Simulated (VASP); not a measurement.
# Nd2Y2Cl: relaxation of shape and atoms at fixed volume with PBE

The system is Nd2Y2Cl.

```xyz
5
Lattice="3.6309 0.0000 0.0000 -1.8155 3.1445 0.0000 0.0000 0.0000 12.8151" Properties=species:S:1:pos:R:3 pbc="T T T"
Nd    0.0000    2.0963   10.6018
Nd    1.8155    1.0482    2.2133
Y     0.0000    2.0963    5.0112
Y     1.8155    1.0482    7.8039
Cl    0.0000    0.0000    0.0000
```

```json
{
 "Program": "VASP 6.6.1",
 "Task": "relaxation of shape and atoms at fixed volume",
 "Functional": "PBE",
 "Potentials or basis": "VASP PAW PBE potentials, release 64 (Nd_3, Y_sv, Cl), 4f in core",
 "Cutoff": "500 eV",
 "k mesh": "12 × 12 × 4",
 "Occupations": "gaussian, width 0.1 eV",
 "Spin": "no spin polarisation",
 "Dipole correction": "no",
 "Mended": "yes",
 "Further INCAR settings": "ALGO = Normal; EDIFF = 1e-07; IBRION = 2; EDIFFG = -0.01; NSW = 50; ISIF = 4"
}
```

```
Energy gained by relaxing    : 0.1 meV/atom
Ionic steps                  : 5
Pressure after relaxing      : 2.7 GPa
Largest force after relaxing : 0.009 eV/Å
Band gap on the k mesh       : zero (an odd number of electrons rules out a gap without spin polarisation)
```

Forces in eV/Å, atoms in the order of the input:
```
Nd   0.000  0.000 -0.009
Nd   0.000  0.000  0.009
Y    0.000  0.000  0.005
Y    0.000  0.000 -0.005
Cl   0.000  0.000  0.000
```

Step by step:
| step | energy change (eV) | largest force (eV/Å) | pressure (GPa) | volume (Å³) |
| --- | --- | --- | --- | --- |
| 1 | 0.0000 | 0.0534 | 2.76 | 146.32 |
| 2 | -0.0004 | 0.0338 | 2.75 | 146.32 |
| 3 | -0.0006 | 0.0101 | 2.73 | 146.32 |
| 4 | -0.0006 | 0.0106 | 2.73 | 146.32 |
| 5 | -0.0007 | 0.0086 | 2.73 | 146.32 |

Final structure:
```
CELL_PARAMETERS angstrom
3.62562 0.00000 0.00000
-1.81281 3.13988 0.00000
0.00000 0.00000 12.85275
ATOMIC_POSITIONS crystal
Nd 0.33333 0.66667 0.82740
Nd 0.66667 0.33333 0.17260
Y 0.33333 0.66667 0.39157
Y 0.66667 0.33333 0.60843
Cl 0.00000 0.00000 0.00000
```

Levels at points of the mesh, in eV from the Fermi level:
```csv
k point,band 23,band 24,band 25,band 26,band 27,band 28
"(0.00, 0.00, 0.00)",-2.25,-1.51,0.51,1.10,1.15,1.15
"(0.50, 0.00, 0.00)",-1.46,-1.01,-0.66,-0.16,-0.03,0.73
"(0.00, 0.00, 0.50)",-2.02,-1.48,0.70,0.86,1.22,1.22
"(0.50, 0.00, 0.50)",-1.41,-1.28,-0.35,-0.22,-0.01,0.69
```

It took 15 min on 1 thread of Intel(R) Xeon(R) Platinum 8259CL CPU @ 2.50GHz (Skylake/Cascade Lake) (shared host), peak memory 0.47 GiB.

Caveat: spin-orbit coupling is left out, which moves the levels of the heavy elements; the 4f electrons are frozen in the core, so they carry no moment and show no levels; an odd number of electrons without spin polarisation forces a metal; a magnetic or distorted state may lie lower; the run has no spin polarisation. With open d or f shells a metallic result of PBE can be an artefact of self-interaction; +U or a hybrid may open a gap.
